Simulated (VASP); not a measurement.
# Zn (a cell with a defect) in VASP: molecular dynamics with PBE+D3(BJ)

Aim: the molecular dynamics of Zn (a cell with a defect) with PBE+D3(BJ).

All numbers are computed with VASP 6.6.1; they aren't measurements. Logs are shortened: lines on timing, memory, paths and dates and some standing lists are left out, and cuts for length are marked.

**1. The cell of the first run**

The cell holds a defect, 13 atoms: a = 5.320 Å, b = 7.980 Å, c = 4.937 Å, α = 90.00°, β = 90.00°, γ = 120.00°.

**2. Molecular dynamics, PBE+D3(BJ)**

INCAR

```
ALGO = Normal
EDIFF = 1E-5
ENCUT = 520
GGA = PE
IBRION = 0
ISIF = 2
ISMEAR = -1
ISYM = 0
IVDW = 12
KPAR = 2
LASPH = T
LCHARG = F
LREAL = F
LWAVE = F
MDALGO = 2
NBANDS = 90
NCORE = 2
NELM = 80
NELMIN = 4
NSW = 40
POTIM = 4.5
PREC = Accurate
RANDOM_SEED = 483237 0 0
SIGMA = 0.1
SMASS = 0
TEBEG = 2100.0
TEEND = 2100.0
```

KPOINTS

```
k-points
0
Gamma
  2 2 2
```

POSCAR

```
Zn
1.0
    5.3200000000      0.0000000000      0.0000000000
   -3.9900000000      6.9108830000      0.0000000000
    0.0000000000      0.0000000000      4.9369600000
Zn
13
Direct
    0.0434074500      0.0188704700      0.0218964900
    0.1200403100      0.2065752400      0.4209822400
    0.0084280700      0.2874697200     -0.1118809800
    0.1854623000      0.5375635500      0.5485779000
   -0.0377626400      0.6782220000      0.0432017100
    0.0877333200      0.7951769100      0.6071627600
    0.4981712800     -0.0560493600      0.1237443300
    0.7556949600      0.3309331400      0.3193205600
    0.5481661300      0.3833004100     -0.1500507900
    0.6156302200      0.5548696600      0.4911191400
    0.4983204000      0.6307533700      0.0583343100
    0.6790490000      0.8768176800      0.5713029500
    0.4939668900      0.0913510000      0.7143532900
```

Potentials or basis: VASP PAW PBE potentials, release 64 (Zn).

Started as:

```console
> cat potpaw_PBE.64/Zn/POTCAR > POTCAR
> mpirun -np 4 vasp_std > vasp.out
```

OUTCAR:

```text
EDIFF = 1E-5
   ENCUT = 520
   GGA = PE
   IBRION = 0
   ISIF = 2
   ISMEAR = -1
   ISYM = 0
   IVDW = 12
   LASPH = T
   LREAL = F
   NELM = 80
   NELMIN = 4
   NSW = 40
   POTIM = 4.5
   PREC = Accurate
   TEBEG = 2100.0
 IVDW          = 12

 ion  position               nearest neighbor table
   1  0.043  0.019  0.022-   3 2.34   2 2.38   5 2.53  13 2.65   7 2.70  12 2.79   6 2.80   7 2.81
                             9 2.93  11 3.01
   2  0.120  0.207  0.421-   1 2.38   3 2.54   4 2.56  12 2.61   8 2.63  10 2.73   3 2.84   9 2.91
                            13 2.95
   3  0.008  0.287  0.888-   1 2.34   4 2.41  13 2.53   2 2.54   9 2.58   8 2.63  11 2.80   2 2.84
                             9 2.91   7 2.97
   4  0.185  0.538  0.549-  10 2.24   8 2.34   6 2.38   3 2.41   2 2.56  12 2.67  11 2.82  11 2.90

   5  0.962  0.678  0.043-  11 2.30   6 2.31   9 2.47   1 2.53   7 2.60  10 2.73   8 2.78   6 2.91

   6  0.088  0.795  0.607-   5 2.31  13 2.33  10 2.34   4 2.38  12 2.57   1 2.80  12 2.88   5 2.91
                             7 3.05
   7  0.498  0.944  0.124-  13 2.34  11 2.52  12 2.57   5 2.60   1 2.70   1 2.81   8 2.85   3 2.97
                            12 3.03   6 3.05
   8  0.756  0.331  0.319-   4 2.34  10 2.41  13 2.60   2 2.63   3 2.63   9 2.69   5 2.78   7 2.85
                             9 2.95
   9  0.548  0.383  0.850-  10 2.16  13 2.30  11 2.36   5 2.47   3 2.58   8 2.69   2 2.91   3 2.91
                             1 2.93   8 2.95
  10  0.616  0.555  0.491-   9 2.16   4 2.24   6 2.34  11 2.39   8 2.41  12 2.45   5 2.73   2 2.73
                            11 3.00
  11  0.498  0.631  0.058-   5 2.30   9 2.36  10 2.39   7 2.52   3 2.80   4 2.82   4 2.90  12 2.95
                            10 3.00   1 3.01
  12  0.679  0.877  0.571-  10 2.45  13 2.47   6 2.57   7 2.57   2 2.61   4 2.67   1 2.79   6 2.88
                            11 2.95   7 3.03
  13  0.494  0.091  0.714-   9 2.30   6 2.33   7 2.34  12 2.47   3 2.53   8 2.60   1 2.65   2 2.95

IMPORTANT INFORMATION: All symmetrisations will be switched off!
NOSYMM: (Re-)initialisation of all symmetry stuff for point group C_1.

----------------------------------------------------------------------------------------

                                     Primitive cell

  volume of cell :     181.5118

  direct lattice vectors                    reciprocal lattice vectors
     5.320000000  0.000000000  0.000000000     0.187969925  0.108524482  0.000000000
    -3.990000000  6.910883000  0.000000000     0.000000000  0.144699310  0.000000000
     0.000000000  0.000000000  4.936960000     0.000000000  0.000000000  0.202553798

  length of vectors
     5.320000000  7.980000241  4.936960000     0.217048971  0.144699310  0.202553798

  position of ions in fractional coordinates (direct lattice)
     0.043407450  0.018870470  0.021896490
     0.120040310  0.206575240  0.420982240
     0.008428070  0.287469720  0.888119020
     0.185462300  0.537563550  0.548577900
     0.962237360  0.678222000  0.043201710
     0.087733320  0.795176910  0.607162760
     0.498171280  0.943950640  0.123744330
     0.755694960  0.330933140  0.319320560
     0.548166130  0.383300410  0.849949210
     0.615630220  0.554869660  0.491119140
     0.498320400  0.630753370  0.058334310
     0.679049000  0.876817680  0.571302950
     0.493966890  0.091351000  0.714353290

  ion indices of the primitive-cell ions
   primitive index   ion index
                 1           1
                 2           2
                 3           3
                 4           4
                 5           5
                 6           6
                 7           7
                 8           8
                 9           9
                10          10
                11          11
                12          12
                13          13

----------------------------------------------------------------------------------------

 KPOINTS: k-points

Automatic generation of k-mesh.
 Grid dimensions read from file:
 generate k-points for:    2    2    2

 Generating k-lattice:

  Cartesian coordinates                     Fractional coordinates (reciprocal lattice)
     0.093984962  0.054262241  0.000000000     0.500000000  0.000000000  0.000000000
     0.000000000  0.072349655  0.000000000     0.000000000  0.500000000  0.000000000
     0.000000000  0.000000000  0.101276899     0.000000000  0.000000000  0.500000000

  Length of vectors
     0.108524486  0.072349655  0.101276899

  Shift w.r.t. Gamma in fractional coordinates (k-lattice)
     0.000000000  0.000000000  0.000000000

 Subroutine IBZKPT returns following result:
 ===========================================

 Found      8 irreducible k-points:

 Following reciprocal coordinates:
            Coordinates               Weight
  0.000000  0.000000  0.000000      1.000000
  0.500000  0.000000  0.000000      1.000000
  0.000000  0.500000  0.000000      1.000000
  0.500000  0.500000  0.000000      1.000000
  0.000000  0.000000  0.500000      1.000000
  0.500000  0.000000  0.500000      1.000000
  0.000000  0.500000  0.500000      1.000000
  0.500000  0.500000  0.500000      1.000000
   k-points           NKPTS =      8   k-points in BZ     NKDIM =      8   number of bands    NBANDS=     90
   number of dos      NEDOS =    301   number of ions     NIONS =     13
   total plane-waves  NPLWV =  96000
   dimension x,y,z NGX =    40 NGY =   60 NGZ =   40
   dimension x,y,z NGXF=    80 NGYF=  120 NGZF=   80
   ions per type =              13
   NGX,Y,Z   is equivalent  to a cutoff of  12.50, 12.50, 13.47 a.u.
   NGXF,Y,Z  is equivalent  to a cutoff of  25.00, 25.00, 26.94 a.u.
 SYSTEM =  unknown system
   PREC   = accura    normal or accurate (medium, high low for compatibility)
   ISTART =      0    job   : 0-new  1-cont  2-samecut
   ICHARG =      2    charge: 1-file 2-atom 10-const
   ISPIN  =      1    spin polarized calculation?
   LNONCOLLINEAR =      F non collinear calculations
   LSORBIT =      F    spin-orbit coupling
   LASPH  =      T    aspherical Exc in radial PAW
   ENCUT  =  520.0 eV  38.22 Ry    6.18 a.u.   9.89 14.84  9.18*2*pi/ulx,y,z
   NELM   =     80;   NELMIN=  4; NELMDL= -5     # of ELM steps
   EDIFF  = 0.1E-04   stopping-criterion for ELM
   LREAL  =      F    real-space projection
   EDIFFG = 0.1E-03   stopping-criterion for IOM
   NSW    =     40    number of steps for IOM
   IBRION =      0    ionic relax: 0-MD 1-quasi-New 2-CG
   NFREE  =      0    steps in history (QN), initial steepest desc. (CG)
   ISIF   =      2    stress and relaxation
   ISYM   =      0    0-nonsym 1-usesym 2-fastsym
   POTIM  = 4.5000    time-step for ionic-motion
   TEBEG  = 2100.0;   TEEND  =2100.0 temperature during run
   PSTRESS=    0.0 pullay stress
   NELECT =     156.0000    total number of electrons
   NUPDOWN=      -1.0000    fix difference up-down
   EMIN   =  10.00;   EMAX   =-10.00  energy-range for DOS
   EFERMI =   0.00;   METHOD = LEGACY
   ISMEAR =    -1;   SIGMA  =   0.10  broadening in eV -4-tet -1-fermi 0-gaus
   EFERMI_NEDOS =   21; number of points for ismear=-14 and -15
   IALGO  =     38    algorithm
   IMIX   =      4    mixing-type and parameters
     AMIX     =   0.40;   BMIX     =  1.00
     AMIX_MAG =   1.60;   BMIX_MAG =  1.00
  volume/ion in A,a.u.               =      13.96        94.22
  Fermi-wavevector in a.u.,A,eV,Ry     =   1.556496  2.941352 32.962574  2.422681
  Thomas-Fermi vector in A             =   2.660284
   LORBIT       =      0    0 simple, 1 ext, 2 COOP (PROOUT), +10 PAW based schemes
   GGA     = PE    functional components
   LHFCALC =     F    Hartree Fock is set to
   AEXX    =    0.0000 exact exchange contribution
   IVDW    =    12    specifies the selected vdW correction
   LEPSILON=     F    determine dielectric tensor
   LRPA    =     F    only Hartree local field effects (RPA)
 molecular dynamics for ions
 non-spin polarized calculation
  energy-cutoff  :      520.00
  volume of cell :      181.51
 maximum number of plane-waves:      4912
 NGX is ok and might be reduce to    40
   NGX = 19   NGY = 29   NGZ = 19

--------------------------------------- Ionic step        1  -------------------------------------------

 number of electron     156.0000008 magnetization

 Free energy of the ion-electron system (eV)
  ---------------------------------------------------
  ext. energy  EPLUGINS =         0.00000000
  ---------------------------------------------------
  free energy    TOTEN  =       -10.84687514 eV

  energy without entropy =      -10.74100322  energy(sigma->0) =      -10.79393918

------------------------ aborting loop because EDIFF is reached ----------------------------------------

 Edisp (eV)   -5.71557

 E8    (eV) :    -2.4070

  FORCE on cell =-STRESS in cart. coord.  units (eV):
  Direction    XX          YY          ZZ          XY          YZ          ZX
  --------------------------------------------------------------------------------------
  -------------------------------------------------------------------------------------
  Total      10.58677    17.22648    22.26896    -0.35891    -2.93862     1.84129
  in kB      93.44784   152.05555   196.56482    -3.16803   -25.93872    16.25278
  external pressure =      147.36 kB  Pullay stress =        0.00 kB

 VOLUME and BASIS-vectors are now :
 -----------------------------------------------------------------------------
  energy-cutoff  :      520.00
  volume of cell :      181.51
      direct lattice vectors                 reciprocal lattice vectors
     5.320000000  0.000000000  0.000000000     0.187969925  0.108524482  0.000000000
    -3.990000000  6.910883000  0.000000000     0.000000000  0.144699310  0.000000000
     0.000000000  0.000000000  4.936960000     0.000000000  0.000000000  0.202553798
[... 145 lines left out ...]
  energy  without entropy=      -16.3225243941  energy(sigma->0) =      -16.37616888

  ENERGY OF THE ELECTRON-ION-THERMOSTAT SYSTEM (eV)
  ---------------------------------------------------
% ion-electron   TOTEN  =       -16.429813  see above
  kinetic energy EKIN   =         3.124245
  kin. lattice  EKIN_LAT=         0.000000  (temperature 2014.17 K)
  nose potential ES     =        -0.000073
  nose kinetic   EPS    =         0.000005
  ---------------------------------------------------
  total energy   ETOTAL =       -13.305637 eV

[... ionic steps 4 to 37 ...]

--------------------------------------- Ionic step       38  -------------------------------------------

 number of electron     156.0000012 magnetization

------------------------ aborting loop because EDIFF is reached ----------------------------------------

 Edisp (eV)   -5.71412

 E8    (eV) :    -2.4062

  FORCE on cell =-STRESS in cart. coord.  units (eV):
  Direction    XX          YY          ZZ          XY          YZ          ZX
  --------------------------------------------------------------------------------------
  -------------------------------------------------------------------------------------
  Total       8.28128    21.56081    19.91952     6.76703    -2.00666     1.70751
  in kB      73.09762   190.31409   175.82661    59.73156   -17.71246    15.07198
  external pressure =      146.41 kB  Pullay stress =        0.00 kB
[... 95 lines left out ...]
  ENERGY OF THE ELECTRON-ION-THERMOSTAT SYSTEM (eV)
  ---------------------------------------------------
% ion-electron   TOTEN  =       -16.554455  see above
  kinetic energy EKIN   =         3.122167
  kin. lattice  EKIN_LAT=         0.000000  (temperature 2012.83 K)
  nose potential ES     =        -0.025166
  nose kinetic   EPS    =         0.156393
  ---------------------------------------------------
  total energy   ETOTAL =       -13.301061 eV

--------------------------------------- Ionic step       40  -------------------------------------------

 number of electron     156.0000010 magnetization

 Free energy of the ion-electron system (eV)
  ---------------------------------------------------
  ext. energy  EPLUGINS =         0.00000000
  ---------------------------------------------------
  free energy    TOTEN  =       -10.84926256 eV

  energy without entropy =      -10.71212397  energy(sigma->0) =      -10.78069327

 E-fermi :   3.3460     XC(G=0): -11.9524

 val. band max:        3.3407846920   @ k =   0.5000   0.5000   0.0000
 cond. band min:       3.4012523120   @ k =   0.0000   0.5000   0.5000
 fundamental gap:      0.0604676200
 Fermi energy:         3.3460098768

 k-point     1 :       0.0000    0.0000    0.0000
  band No.  band energies     occupation
      1      -7.5138      2.00000
      2      -5.5052      2.00000
      3      -5.4700      2.00000
      4      -5.2874      2.00000
      5      -5.2570      2.00000
      6      -5.1858      2.00000
[... 777 lines left out ...]
  FREE ENERGIE OF THE ION-ELECTRON SYSTEM (eV)
  ---------------------------------------------------
  free  energy   TOTEN  =       -16.5644408391 eV

  energy  without entropy=      -16.4273022521  energy(sigma->0) =      -16.49587155

  ENERGY OF THE ELECTRON-ION-THERMOSTAT SYSTEM (eV)
  ---------------------------------------------------
% ion-electron   TOTEN  =       -16.564441  see above
  kinetic energy EKIN   =         2.985214
  kin. lattice  EKIN_LAT=         0.000000  (temperature 1924.54 K)
  nose potential ES     =         0.130979
  nose kinetic   EPS    =         0.147033
  ---------------------------------------------------
  total energy   ETOTAL =       -13.301216 eV
```

Wall time 23 min (4 MPI ranks of Oxide Virtual Turin-like, shared host); peak memory 0.29 GiB.

What came out:

| Property | Result |
| --- | --- |
| Dispersion energy per atom | -0.440 eV |

Step by step:
| step | potential energy change (eV) | largest force (eV/Å) | pressure (GPa) | volume (Å³) | temperature (K) |
| --- | --- | --- | --- | --- | --- |
| 1 | 0.0000 | 2.8571 | 14.74 | 181.51 | 2102 |
| 2 | 0.0300 | 2.7444 | 14.54 | 181.51 | 2080 |
| 3 | 0.1326 | 3.1856 | 15.34 | 181.51 | 2014 |
| 4 | 0.2954 | 3.5837 | 15.70 | 181.51 | 1913 |
| 5 | 0.4785 | 3.8142 | 15.92 | 181.51 | 1803 |
| 6 | 0.6293 | 3.7741 | 16.24 | 181.51 | 1718 |
| 7 | 0.7030 | 3.5850 | 16.40 | 181.51 | 1690 |
| 8 | 0.6778 | 3.6081 | 16.30 | 181.51 | 1732 |
| 9 | 0.5641 | 3.4520 | 16.02 | 181.51 | 1838 |
| 10 | 0.4045 | 3.2407 | 15.61 | 181.51 | 1981 |
| 11 | 0.2591 | 3.1397 | 15.18 | 181.51 | 2122 |
| 12 | 0.1780 | 3.2393 | 15.08 | 181.51 | 2224 |
| 13 | 0.1775 | 3.4296 | 15.12 | 181.51 | 2274 |
| 14 | 0.2377 | 3.4842 | 15.18 | 181.51 | 2281 |
| 15 | 0.3256 | 3.3842 | 15.51 | 181.51 | 2264 |
| 16 | 0.4169 | 3.4539 | 15.83 | 181.51 | 2239 |
| 17 | 0.4996 | 4.3030 | 16.00 | 181.51 | 2215 |
| 18 | 0.5687 | 4.7684 | 16.22 | 181.51 | 2196 |
| 19 | 0.6327 | 4.7431 | 16.48 | 181.51 | 2176 |
| 20 | 0.7206 | 4.2707 | 16.73 | 181.51 | 2138 |
| 21 | 0.8629 | 3.5255 | 17.11 | 181.51 | 2065 |
| 22 | 1.0524 | 4.6809 | 17.65 | 181.51 | 1963 |
| 23 | 1.2200 | 5.7137 | 17.89 | 181.51 | 1879 |
| 24 | 1.2623 | 6.1715 | 17.96 | 181.51 | 1878 |
| 25 | 1.1165 | 5.8672 | 17.48 | 181.51 | 2000 |
| 26 | 0.8144 | 4.9064 | 16.98 | 181.51 | 2224 |
| 27 | 0.4590 | 3.5821 | 16.42 | 181.51 | 2482 |
| 28 | 0.1579 | 2.7571 | 15.56 | 181.51 | 2698 |
| 29 | -0.0210 | 2.6118 | 15.14 | 181.51 | 2820 |
| 30 | -0.0615 | 3.0528 | 14.68 | 181.51 | 2830 |
| 31 | 0.0013 | 3.8080 | 14.83 | 181.51 | 2751 |
| 32 | 0.0927 | 4.2654 | 15.01 | 181.51 | 2634 |
| 33 | 0.1345 | 4.3936 | 15.06 | 181.51 | 2533 |
| 34 | 0.0955 | 4.2389 | 14.96 | 181.51 | 2470 |
| 35 | 0.0109 | 3.6005 | 14.74 | 181.51 | 2426 |
| 36 | -0.0542 | 2.9127 | 14.55 | 181.51 | 2363 |
| 37 | -0.0608 | 3.5496 | 14.59 | 181.51 | 2261 |
| 38 | -0.0239 | 3.9263 | 14.64 | 181.51 | 2133 |
| 39 | 0.0080 | 3.8639 | 14.51 | 181.51 | 2013 |
| 40 | -0.0020 | 3.8033 | 14.41 | 181.51 | 1925 |

Caveat: the k points lie up to 0.64 Å⁻¹ apart.
